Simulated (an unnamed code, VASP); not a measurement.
**Two plane-wave programs on Ti3Ni**

```
Ti Ni
1.0
     3.94081    0.00000    0.00000
     0.00000    3.94081    0.00000
     0.00000    0.00000    3.94081
Ti Ni
3 1
Direct
  0.00000 0.50000 0.50000
  0.50000 0.00000 0.50000
  0.50000 0.50000 0.00000
  0.00000 0.00000 0.00000
```

Alike in both runs: task single point; functional LDA; k mesh 10 × 10 × 10; occupations gaussian, width 0.1 eV; no spin polarisation.

|  | VASP | unnamed code |
| --- | --- | --- |
| version | VASP 6.6.1 | unnamed code |
| potentials or method | VASP PAW LDA potentials, release 64 (Ti_sv, Ni), cutoff 520 eV | scalar-relativistic, plane waves, PAW |
| valence electrons in the cell | 46 | 54 |

```csv
,VASP,unnamed code,unnamed code less VASP
gap on the k mesh at the Fermi level (eV),none,none,-
pressure (GPa),-10.2,-10.3,-0.08
```

LDA's correlation is that of Perdew and Zunger in VASP and of Perdew and Wang (1992) in the unnamed code. A gap of «none» marks a metal or a gap that the smearing closes. VASP's potentials hold 46 valence electrons a cell and the unnamed code's 54, so a difference there can come from the potentials and not from the codes.

How long it took:

- unnamed code: 49 s of wall time on 1 thread of an Intel Xeon Platinum 8259CL (Skylake/Cascade Lake), started by `dft run input.yaml --threads 1 --pin off --max-ram 2560MiB --backend cpu --events-out ev --progress --plain --runs-dir out`.

Each run was timed once on a shared host, so it is rough. A time includes anything else that the run computed. The unnamed code was a development build.
